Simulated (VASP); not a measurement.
# GaSb in VASP: a series of runs

GaSb is run at these levels: PBE+D3(BJ); tasks: single point.

Program: VASP 6.6.1. These are calculated values, not measurements. Logs are shortened: lines on timing, memory, paths and dates and some standing lists are left out, and cuts for length are marked.

**1. The cell of the first run**

The cell holds a slab with vacuum, 2 atoms: a = 4.610 Å, b = 4.610 Å, c = 28.000 Å, α = 90.00°, β = 90.00°, γ = 120.00°.

**2. Single point, PBE+D3(BJ)**

INCAR reads:

```
PREC     = Accurate       # precision mode
ENCUT    = 400            # plane-wave cutoff, eV
EDIFF    = 1E-6           # SCF threshold, eV
ISMEAR   = 0              # smearing method
SIGMA    = 0.01           # smearing width, eV
LREAL    = False          # projectors in reciprocal space
LASPH    = True           # aspherical terms in the spheres
NELM     = 120            # most SCF steps
ALGO     = Normal         # electronic algorithm
ISIF     = 2              # what is computed and relaxed
LWAVE    = False          # write WAVECAR
LCHARG   = True           # write CHGCAR
LDIPOL   = True         
IDIPOL   = 3            
DIPOL    = 0.5 0.5 0.500
GGA      = PE             # functional
IVDW     = 12             # dispersion correction
LELF     = True           # ELF
LVHAR    = True         
LVACPOTAV= True         
NBANDS   = 16             # bands
GGA_COMPAT= False        
NELMDL   = -8
```

KPOINTS reads:

```
regular mesh
0
Gamma
  9 9 1
```

POSCAR reads:

```
GaSb
1.0
    4.6100000000      0.0000000000      0.0000000000
   -2.3050000000      3.9923771114      0.0000000000
    0.0000000000      0.0000000000     28.0000000000
Ga Sb
1 1
Direct
    0.3333333333      0.6666666667      0.5134821429
    0.6666666667      0.3333333333      0.4865178571
```

Potentials or basis: VASP PAW PBE potentials, release 64 (Ga_d, Sb).

On the command line:

```sh
> cat potpaw_PBE.64/Ga_d/POTCAR potpaw_PBE.64/Sb/POTCAR > POTCAR
> mpirun -np 1 vasp_std > vasp.out
```

OUTCAR:

```text
PREC = Accurate
   ENCUT = 400
   EDIFF = 1E-6
   ISMEAR = 0
   LREAL = False
   LASPH = True
   NELM = 120
   ISIF = 2
   GGA = PE
   IVDW = 12
   NELMDL = -8
 IVDW          = 12

 ion  position               nearest neighbor table
   1  0.333  0.667  0.513-   2 2.77   2 2.77   2 2.77
   2  0.667  0.333  0.487-   1 2.77   1 2.77   1 2.77

  LATTYP: Found a hexagonal cell.
 ALAT       =     4.6100000000
 C/A-ratio  =     6.0737527115

  Lattice vectors:

 A1 = (   4.6100000000,   0.0000000000,   0.0000000000)
 A2 = (  -2.3050000000,   3.9923771114,   0.0000000000)
 A3 = (   0.0000000000,   0.0000000000,  28.0000000000)

Analysis of symmetry for initial positions (statically):
=====================================================================
 Subroutine PRICEL returns:
 Original cell was already a primitive cell.

 Routine SETGRP: Setting up the symmetry group for a
 hexagonal supercell.

 Subroutine GETGRP returns: Found  6 space group operations
 (whereof  6 operations were pure point group operations)
 out of a pool of 24 trial point group operations.

The static configuration has the point symmetry C_3v.

Analysis of symmetry for dynamics (positions and initial velocities):
=====================================================================
 Subroutine PRICEL returns:
 Original cell was already a primitive cell.

 Routine SETGRP: Setting up the symmetry group for a
 hexagonal supercell.

 Subroutine GETGRP returns: Found  6 space group operations
 (whereof  6 operations were pure point group operations)
 out of a pool of 24 trial point group operations.

The dynamic configuration has the point symmetry C_3v.

 Subroutine INISYM returns: Found  6 space group operations
 (whereof  6 operations are pure point group operations),
 and found     1 'primitive' translations

----------------------------------------------------------------------------------------

                                     Primitive cell

  volume of cell :     515.3360

  direct lattice vectors                    reciprocal lattice vectors
     4.610000000  0.000000000  0.000000000     0.216919740  0.125238670  0.000000000
    -2.305000000  3.992377111  0.000000000     0.000000000  0.250477340  0.000000000
     0.000000000  0.000000000 28.000000000     0.000000000  0.000000000  0.035714286

  length of vectors
     4.610000000  4.610000000 28.000000000     0.250477340  0.250477340  0.035714286

  position of ions in fractional coordinates (direct lattice)
     0.333333333  0.666666667  0.513482143
     0.666666667  0.333333333  0.486517857

  ion indices of the primitive-cell ions
   primitive index   ion index
                 1           1
                 2           2

----------------------------------------------------------------------------------------

 KPOINTS: regular mesh

Automatic generation of k-mesh.
 Grid dimensions read from file:
 generate k-points for:    9    9    1

 Generating k-lattice:

  Cartesian coordinates                     Fractional coordinates (reciprocal lattice)
     0.024102193  0.013915408  0.000000000     0.111111111  0.000000000  0.000000000
     0.000000000  0.027830816  0.000000000     0.000000000  0.111111111  0.000000000
     0.000000000  0.000000000  0.035714286     0.000000000  0.000000000  1.000000000

  Length of vectors
     0.027830816  0.027830816  0.035714286

  Shift w.r.t. Gamma in fractional coordinates (k-lattice)
     0.000000000  0.000000000  0.000000000

 Subroutine IBZKPT returns following result:
 ===========================================

 Found     12 irreducible k-points:

 Following reciprocal coordinates:
            Coordinates               Weight
  0.000000  0.000000  0.000000      1.000000
  0.111111 -0.000000  0.000000      6.000000
  0.222222  0.000000  0.000000      6.000000
  0.333333  0.000000  0.000000      6.000000
  0.444444  0.000000  0.000000      6.000000
  0.111111  0.111111  0.000000      6.000000
  0.222222  0.111111  0.000000     12.000000
  0.333333  0.111111  0.000000     12.000000
  0.444444  0.111111  0.000000      6.000000
  0.222222  0.222222  0.000000      6.000000
  0.333333  0.222222  0.000000     12.000000
  0.333333  0.333333  0.000000      2.000000
   k-points           NKPTS =     12   k-points in BZ     NKDIM =     12   number of bands    NBANDS=     16
   number of dos      NEDOS =    301   number of ions     NIONS =      2
   total plane-waves  NPLWV = 172800
   dimension x,y,z NGX =    30 NGY =   30 NGZ =  192
   dimension x,y,z NGXF=    60 NGYF=   60 NGZF=  384
   ions per type =               1   1
   NGX,Y,Z   is equivalent  to a cutoff of  10.82, 10.82, 11.40 a.u.
   NGXF,Y,Z  is equivalent  to a cutoff of  21.64, 21.64, 22.80 a.u.
 SYSTEM =  unknown system
   PREC   = accura    normal or accurate (medium, high low for compatibility)
   ISTART =      0    job   : 0-new  1-cont  2-samecut
   ICHARG =      2    charge: 1-file 2-atom 10-const
   ISPIN  =      1    spin polarized calculation?
   LNONCOLLINEAR =      F non collinear calculations
   LSORBIT =      F    spin-orbit coupling
   LASPH  =      T    aspherical Exc in radial PAW
   ENCUT  =  400.0 eV  29.40 Ry    5.42 a.u.   7.52  7.52 45.66*2*pi/ulx,y,z
   NELM   =    120;   NELMIN=  2; NELMDL= -8     # of ELM steps
   EDIFF  = 0.1E-05   stopping-criterion for ELM
   LREAL  =      F    real-space projection
   EDIFFG = 0.1E-04   stopping-criterion for IOM
   NSW    =      0    number of steps for IOM
   IBRION =     -1    ionic relax: 0-MD 1-quasi-New 2-CG
   NFREE  =      0    steps in history (QN), initial steepest desc. (CG)
   ISIF   =      2    stress and relaxation
   ISYM   =      2    0-nonsym 1-usesym 2-fastsym
   POTIM  = 0.5000    time-step for ionic-motion
   TEBEG  =    0.0;   TEEND  =   0.0 temperature during run
   PSTRESS=    0.0 pullay stress
   NELECT =      18.0000    total number of electrons
   NUPDOWN=      -1.0000    fix difference up-down
   EMIN   =  10.00;   EMAX   =-10.00  energy-range for DOS
   EFERMI =   0.00;   METHOD = LEGACY
   ISMEAR =     0;   SIGMA  =   0.01  broadening in eV -4-tet -1-fermi 0-gaus
   EFERMI_NEDOS =   21; number of points for ismear=-14 and -15
   IALGO  =     38    algorithm
   IMIX   =      4    mixing-type and parameters
     AMIX     =   0.40;   BMIX     =  1.00
     AMIX_MAG =   1.60;   BMIX_MAG =  1.00
  volume/ion in A,a.u.               =     257.67      1738.83
  Fermi-wavevector in a.u.,A,eV,Ry     =   0.535142  1.011271  3.896391  0.286377
  Thomas-Fermi vector in A             =   1.559870
   LORBIT       =      0    0 simple, 1 ext, 2 COOP (PROOUT), +10 PAW based schemes
   GGA     = PE    functional components
   LHFCALC =     F    Hartree Fock is set to
   AEXX    =    0.0000 exact exchange contribution
   IVDW    =    12    specifies the selected vdW correction
   LEPSILON=     F    determine dielectric tensor
   LRPA    =     F    only Hartree local field effects (RPA)
 non-spin polarized calculation
 Gauss-broadening in eV      SIGMA  =   0.01
  energy-cutoff  :      400.00
  volume of cell :      515.34
 maximum number of plane-waves:      9431
 NGX is ok and might be reduce to    30
   NGX = 15   NGY = 15   NGZ = 91

 dipolmoment           0.000000      0.000000      0.000000 electrons x Angstroem

 number of electron      18.0000003 magnetization

 dipolmoment           0.000000      0.000000     -0.050535 electrons x Angstroem

 Free energy of the ion-electron system (eV)
  ---------------------------------------------------
  ext. energy  EPLUGINS =         0.00000000
  ---------------------------------------------------
  free energy    TOTEN  =        -6.44864172 eV

  energy without entropy =       -6.44864172  energy(sigma->0) =       -6.44864172

 E-fermi :  -3.7968     XC(G=0):  -1.5545

 val. band max:       -3.8936942308   @ k =   0.3333   0.3333   0.0000
 cond. band min:      -3.5692628888   @ k =   0.0000   0.0000   0.0000
 fundamental gap:      0.3244313419
 Fermi energy:        -3.7968423949

 k-point     1 :       0.0000    0.0000    0.0000
  band No.  band energies     occupation
      1     -18.4151      2.00000
      2     -18.3694      2.00000
      3     -18.3694      2.00000
      4     -18.2887      2.00000
      5     -18.2887      2.00000
      6     -13.1792      2.00000
[... 8 lines left out ...]
     15       0.9711      0.00000
     16       1.2076      0.00000

 k-point     2 :       0.1111   -0.0000    0.0000
  band No.  band energies     occupation
      1     -18.4139      2.00000
      2     -18.3703      2.00000
      3     -18.3695      2.00000
      4     -18.2897      2.00000
      5     -18.2876      2.00000
      6     -13.0910      2.00000
[... 8 lines left out ...]
     15       1.0747      0.00000
     16       1.2630      0.00000

 k-point     3 :       0.2222    0.0000    0.0000
  band No.  band energies     occupation
      1     -18.4109      2.00000
      2     -18.3725      2.00000
      3     -18.3699      2.00000
      4     -18.2919      2.00000
      5     -18.2848      2.00000
      6     -12.8389      2.00000
[... 8 lines left out ...]
     15       1.3428      0.00000
     16       1.5067      0.00000

 k-point     4 :       0.3333    0.0000    0.0000
  band No.  band energies     occupation
      1     -18.4073      2.00000
      2     -18.3753      2.00000
      3     -18.3702      2.00000
      4     -18.2943      2.00000
      5     -18.2814      2.00000
      6     -12.4753      2.00000
[... 8 lines left out ...]
     15       2.0076      0.00000
     16       2.2459      0.00000

 k-point     5 :       0.4444    0.0000    0.0000
  band No.  band energies     occupation
      1     -18.4048      2.00000
      2     -18.3773      2.00000
      3     -18.3705      2.00000
      4     -18.2960      2.00000
      5     -18.2792      2.00000
      6     -12.1540      2.00000
[... 8 lines left out ...]
     15       2.6810      0.00000
     16       2.8799      0.00000

 k-point     6 :       0.1111    0.1111    0.0000
  band No.  band energies     occupation
      1     -18.4118      2.00000
      2     -18.3718      2.00000
      3     -18.3698      2.00000
      4     -18.2912      2.00000
      5     -18.2857      2.00000
      6     -12.9204      2.00000
[... 8 lines left out ...]
     15       1.2334      0.00000
     16       1.3945      0.00000

 k-point     7 :       0.2222    0.1111    0.0000
  band No.  band energies     occupation
      1     -18.4085      2.00000
      2     -18.3742      2.00000
      3     -18.3703      2.00000
      4     -18.2933      2.00000
      5     -18.2827      2.00000
      6     -12.6080      2.00000
[... 8 lines left out ...]
     15       1.7932      0.00000
     16       1.9048      0.00000

 k-point     8 :       0.3333    0.1111    0.0000
  band No.  band energies     occupation
      1     -18.4053      2.00000
      2     -18.3766      2.00000
      3     -18.3706      2.00000
      4     -18.2953      2.00000
      5     -18.2801      2.00000
      6     -12.2448      2.00000
[... 8 lines left out ...]
     15       2.4185      0.00000
     16       2.5443      0.00000

 k-point     9 :       0.4444    0.1111    0.0000
  band No.  band energies     occupation
      1     -18.4039      2.00000
      2     -18.3776      2.00000
      3     -18.3708      2.00000
      4     -18.2960      2.00000
      5     -18.2790      2.00000
      6     -12.0582      2.00000
[... 8 lines left out ...]
     15       3.1156      0.00000
     16       3.1949      0.00000

 k-point    10 :       0.2222    0.2222    0.0000
  band No.  band energies     occupation
      1     -18.4054      2.00000
      2     -18.3762      2.00000
      3     -18.3709      2.00000
      4     -18.2948      2.00000
      5     -18.2806      2.00000
      6     -12.2816      2.00000
[... 8 lines left out ...]
     15       2.2143      0.00000
     16       2.4232      0.00000

 k-point    11 :       0.3333    0.2222    0.0000
  band No.  band energies     occupation
      1     -18.4033      2.00000
      2     -18.3776      2.00000
      3     -18.3714      2.00000
      4     -18.2957      2.00000
      5     -18.2794      2.00000
      6     -12.0027      2.00000
[... 8 lines left out ...]
     15       2.9235      0.00000
     16       3.0182      0.00000

 k-point    12 :       0.3333    0.3333    0.0000
  band No.  band energies     occupation
      1     -18.4024      2.00000
      2     -18.3779      2.00000
      3     -18.3717      2.00000
      4     -18.2958      2.00000
      5     -18.2792      2.00000
      6     -11.8919      2.00000
[... 8 lines left out ...]
     15       2.7462      0.00000
     16       2.8389      0.00000

------------------------ aborting loop because EDIFF is reached ----------------------------------------

 Edisp (eV)   -0.24643

 E8    (eV) :    -0.1224

  FORCE on cell =-STRESS in cart. coord.  units (eV):
  Direction    XX          YY          ZZ          XY          YZ          ZX
  --------------------------------------------------------------------------------------
  -------------------------------------------------------------------------------------
  Total      -2.76258    -2.76258    -0.31778    -0.00000    -0.00000     0.00000
  in kB      -8.58885    -8.58885    -0.98797    -0.00000    -0.00000     0.00000
  external pressure =       -6.06 kB  Pullay stress =        0.00 kB

 VOLUME and BASIS-vectors are now :
 -----------------------------------------------------------------------------
  energy-cutoff  :      400.00
  volume of cell :      515.34
      direct lattice vectors                 reciprocal lattice vectors
     4.610000000  0.000000000  0.000000000     0.216919740  0.125238670  0.000000000
    -2.305000000  3.992377111  0.000000000     0.000000000  0.250477340  0.000000000
     0.000000000  0.000000000 28.000000000     0.000000000  0.000000000  0.035714286

 POSITION                                       TOTAL-FORCE (eV/Angst)
 -----------------------------------------------------------------------------------
     -0.00000      2.66158     14.37750         0.000000     -0.000000     -0.345686
      2.30500      1.33079     13.62250        -0.000000      0.000000      0.345686
 -----------------------------------------------------------------------------------
    total drift:                                0.000001     -0.000001     -0.001175

  FREE ENERGIE OF THE ION-ELECTRON SYSTEM (eV)
  ---------------------------------------------------
  free  energy   TOTEN  =        -6.6950748413 eV

  energy  without entropy=       -6.6950748413  energy(sigma->0) =       -6.69507484

 vacuum level on the upper side and lower side of the slab         0.780         1.277
```

It took 2.5 min on 1 thread of Intel Xeon 8481C, shared host; peak memory 0.42 GiB.

What came out:

```
Free energy                : -6.6951 eV
Largest force              : 0.346 eV/Å
Band gap on the k mesh     : 0.32 eV (least direct gap 0.42 eV)
Dispersion energy per atom : -0.123 eV
```

Forces on the atoms (eV/Å):
```
Ga   0.000  0.000 -0.346
Sb   0.000  0.000  0.346
```

Levels at points of the mesh, in eV from the valence-band top:
| k point | band 5 | band 6 | band 7 | band 8 | band 9 | band 10 | band 11 | band 12 | band 13 | band 14 |
| --- | --- | --- | --- | --- | --- | --- | --- | --- | --- | --- |
| (0.00, 0.00, 0.00) | -14.39 | -9.29 | -2.60 | -0.09 | -0.09 | 0.32 | 2.92 | 3.91 | 3.91 | 4.65 |

Caveat: semilocal functionals underestimate gaps, and a narrow one can read as zero; spin-orbit coupling is left out, which moves the levels of the heavy elements.

(Part 1 of 2 ends here.)
